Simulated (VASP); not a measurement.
# WS2 (R3m) in VASP: a series of runs, part 2 of 2

VASP 6.6.1. Earlier steps stand in the parts before.

### Step 3. Relaxation of cell and atoms, PBE+D3(BJ)

This run uses another cell than the first one, of 24.09 Å³/atom, 1.385 times its volume.

Input file INCAR:

```
SYSTEM = WS2
PREC     = Accurate       ! precision mode
ENCUT    = 600            ! plane-wave cutoff, eV
EDIFF    = 1E-6           ! SCF threshold, eV
ISMEAR   = -1             ! smearing method
SIGMA    = 0.02           ! smearing width, eV
LREAL    = .FALSE.        ! projectors in reciprocal space
LASPH    = .TRUE.         ! aspherical terms in the spheres
NELM     = 100            ! most SCF steps
ALGO     = Normal         ! electronic algorithm
ISIF     = 3              ! what is computed and relaxed
LWAVE    = .FALSE.        ! write WAVECAR
LCHARG   = .FALSE.        ! write CHGCAR
GGA      = PE             ! functional
IVDW     = 12             ! dispersion correction
IBRION   = 2              ! ionic algorithm
NSW      = 80             ! ionic steps
EDIFFG   = -0.005         ! ionic threshold
```

Input file KPOINTS:

```
regular mesh
0
G
  8 8 8
  0 0 0
```

Input file POSCAR:

```
WS2
1.0
    1.8006783900      1.0396221532      6.4337853600
   -1.8006783900      1.0396221532      6.4337853600
    0.0000000000     -2.0792443064      6.4337853600
W S
1 2
Direct
    0.0000000000      0.0000000000      0.0000000000
    0.4244224088      0.4244224088      0.4244224088
    0.2422442579      0.2422442579      0.2422442579
```

Potentials or basis: VASP PAW PBE potentials, release 64 (W_sv, S).

Launch:

```console
$ cat potpaw_PBE.64/W_sv/POTCAR potpaw_PBE.64/S/POTCAR > POTCAR
$ mpirun -np 1 vasp_std > vasp.out
```

OUTCAR:

```text
SYSTEM = WS2
   PREC = Accurate
   ENCUT = 600
   EDIFF = 1E-6
   ISMEAR = -1
   LREAL = .FALSE.
   LASPH = .TRUE.
   NELM = 100
   ISIF = 3
   GGA = PE
   IVDW = 12
   IBRION = 2
   NSW = 80
   EDIFFG = -0.005
 IVDW          = 12

 ion  position               nearest neighbor table
   1  0.000  0.000  0.000-   3 2.72   3 2.72   3 2.72   2 2.72   2 2.72   2 2.72
   2  0.424  0.424  0.424-   1 2.72   1 2.72   1 2.72
   3  0.242  0.242  0.242-   1 2.72   1 2.72   1 2.72

  LATTYP: Found a trigonal (rhomboedric) cell.
 ALAT       =     6.7614237365
 COS(alpha) =     0.8581510932

  Lattice vectors:

 A1 = (   1.8006783900,   1.0396221532,   6.4337853600)
 A2 = (  -1.8006783900,   1.0396221532,   6.4337853600)
 A3 = (   0.0000000000,  -2.0792443064,   6.4337853600)

Analysis of symmetry for initial positions (statically):
=====================================================================
 Subroutine PRICEL returns:
 Original cell was already a primitive cell.

 Routine SETGRP: Setting up the symmetry group for a
 trigonal (rhombohedral) supercell.

 Subroutine GETGRP returns: Found  6 space group operations
 (whereof  6 operations were pure point group operations)
 out of a pool of 12 trial point group operations.

The static configuration has the point symmetry C_3v.

[... 145 lines left out ...]
 conjugate gradient relaxation of ions
 non-spin polarized calculation
  energy-cutoff  :      600.00
  volume of cell :       72.27
 maximum number of plane-waves:      2425
   NGX = 27   NGY = 27   NGZ = 27

--------------------------------------- Ionic step        1  -------------------------------------------

 number of electron      26.0000000 magnetization

 Free energy of the ion-electron system (eV)
  ---------------------------------------------------
  ext. energy  EPLUGINS =         0.00000000
  ---------------------------------------------------
  free energy    TOTEN  =       -21.14899560 eV

  energy without entropy =      -21.14899560  energy(sigma->0) =      -21.14899560

 E-fermi :   4.3708     XC(G=0):  -9.6321

 val. band max:        3.9309277410   @ k =   0.5000   0.5000   0.5000
 cond. band min:       4.8389257447   @ k =  -0.3750   0.3750   0.0000
 fundamental gap:      0.9079980037
 Fermi energy:         4.3708183308
[... 1085 lines left out ...]
  FREE ENERGIE OF THE ION-ELECTRON SYSTEM (eV)
  ---------------------------------------------------
  free  energy   TOTEN  =       -24.7704564841 eV

  energy  without entropy=      -24.7704564840  energy(sigma->0) =      -24.77045648

[... ionic steps 4 to 24 ...]

--------------------------------------- Ionic step       25  -------------------------------------------

 number of electron      26.0000000 magnetization

------------------------ aborting loop because EDIFF is reached ----------------------------------------
[... 77 lines left out ...]
--------------------------------------- Ionic step       27  -------------------------------------------

 number of electron      26.0000000 magnetization

 Free energy of the ion-electron system (eV)
  ---------------------------------------------------
  ext. energy  EPLUGINS =         0.00000000
  ---------------------------------------------------
  free energy    TOTEN  =       -23.59165180 eV

  energy without entropy =      -23.59165180  energy(sigma->0) =      -23.59165180

 E-fermi :   8.4004     XC(G=0): -11.0949

 val. band max:        7.8136098731   @ k =   0.5000   0.5000   0.5000
 cond. band min:       8.8966178353   @ k =  -0.2500   0.1250   0.0000
 fundamental gap:      1.0830079622
 Fermi energy:         8.4004119705
[... 514 lines left out ...]
  FREE ENERGIE OF THE ION-ELECTRON SYSTEM (eV)
  ---------------------------------------------------
  free  energy   TOTEN  =       -24.9006508602 eV

  energy  without entropy=      -24.9006508601  energy(sigma->0) =      -24.90065086

 reached required accuracy - stopping structural energy minimisation
```

OSZICAR:

```text
N       E                     dE             d eps       ncg     rms          rms(c)
DAV:   1     0.195843956886E+03    0.19584E+03   -0.13956E+04  2226   0.161E+03
DAV:   2    -0.130948987409E+02   -0.20894E+03   -0.20598E+03  2807   0.369E+02
DAV:   3    -0.235249066391E+02   -0.10430E+02   -0.10296E+02  2731   0.746E+01
DAV:   4    -0.237354104139E+02   -0.21050E+00   -0.20974E+00  3113   0.108E+01
[... 216 lines left out ...]
DAV:   2    -0.235915649989E+02    0.18786E-06   -0.37058E-07  1105   0.523E-03
  26 F= -.24900650E+02 E0= -.24900650E+02  d E =-.330695E-04
       N       E                     dE             d eps       ncg     rms          rms(c)
DAV:   1    -0.235916523005E+02   -0.87114E-04   -0.10253E-04  2466   0.148E-01    0.129E-02
DAV:   2    -0.235916520764E+02    0.22408E-06   -0.20245E-05  2228   0.367E-02    0.603E-03
DAV:   3    -0.235916517998E+02    0.27662E-06   -0.13766E-06  1310   0.910E-03
  27 F= -.24900651E+02 E0= -.24900651E+02  d E =-.919968E-06
```

CONTCAR:

```text
WS2
   1.00000000000000
     1.5788890314676858    0.9115720073445602    6.0429229882526494
    -1.5788890314676858    0.9115720073445602    6.0429229882526494
    -0.0000000000000000   -1.8231440146891205    6.0429229882526494
  W               S
     1     2
Direct
     0.9999780461585284    0.9999780461585284    0.9999780461585284
     0.4200904166290184    0.4200904166290184    0.4200904166290184
     0.2465982039124492    0.2465982039124492    0.2465982039124492

  0.00000000E+00  0.00000000E+00  0.00000000E+00
  0.00000000E+00  0.00000000E+00  0.00000000E+00
  0.00000000E+00  0.00000000E+00  0.00000000E+00
```

It took 38 min on 1 thread of Intel Xeon 6975P-C (Granite Rapids), shared host; peak memory 0.49 GiB.

Results:

| Property | Result |
| --- | --- |
| Free energy | -24.9007 eV |
| Relaxed volume | 17.39 Å³/atom |
| Relaxed cell | a = 6.312 Å, b = 6.312 Å, c = 6.312 Å, α = 28.97°, β = 28.97°, γ = 28.97° |
| Space group after relaxing (to 0.05 Å) | R3m (No. 160) |
| Energy gained by relaxing | 900.2 meV/atom |
| Ionic steps | 27 |
| Pressure after relaxing | 0.0 GPa |
| Band gap on the k mesh | 1.08 eV, indirect (least direct gap 2.22 eV) |
| Dispersion energy per atom | -0.436 eV |

Step by step:
```
step  energy change (eV)  largest force (eV/Å)  pressure (GPa)  volume (Å³)
   1              0.0000                3.5906          -28.71        72.27
   2              4.6986               16.1500          168.66        35.87
   3             -2.5704                0.3446           -7.52        54.04
   4             -2.6118                0.1141           -3.97        52.92
   5             -2.6224                0.4988           -0.79        52.02
   6             -2.6935                0.1359            0.66        50.79
   7             -2.6939                0.0930            0.54        50.88
   8             -2.6954                0.1741           -0.37        51.24
   9             -2.6955                0.2065           -0.67        51.37
  10             -2.6962                0.1892           -0.61        51.42
  11             -2.6979                0.1401           -0.45        51.58
  12             -2.7000                0.0404           -0.10        51.90
  13             -2.6984                0.2179            0.67        52.54
  14             -2.7003                0.0680            0.13        52.10
  15             -2.7003                0.0605            0.11        52.08
  16             -2.7005                0.0128           -0.03        52.17
  17             -2.7005                0.0255           -0.15        52.24
  18             -2.7005                0.0189           -0.14        52.22
  19             -2.7005                0.0073           -0.09        52.19
  20             -2.7005                0.0142           -0.12        52.21
  21             -2.7006                0.0069           -0.01        52.18
  22             -2.7006                0.0072            0.02        52.17
  23             -2.7006                0.0073            0.04        52.17
  24             -2.7006                0.0073            0.02        52.18
  25             -2.7006                0.0069            0.02        52.18
  26             -2.7006                0.0069            0.01        52.18
  27             -2.7006                0.0008            0.00        52.18
```

Final structure:
```xyz
3
Lattice="1.5789 0.9116 6.0429 -1.5789 0.9116 6.0429 0.0000 -1.8231 6.0429" Properties=species:S:1:pos:R:3 pbc="T T T"
W     0.0000    0.0000   18.1284
S     0.0000    0.0000    7.6157
S     0.0000    0.0000    4.4705
```

Caveat: the volume moved by over 15 % at a fixed basis, so the end points are rough; spin-orbit coupling is left out, which moves the levels of the heavy elements.
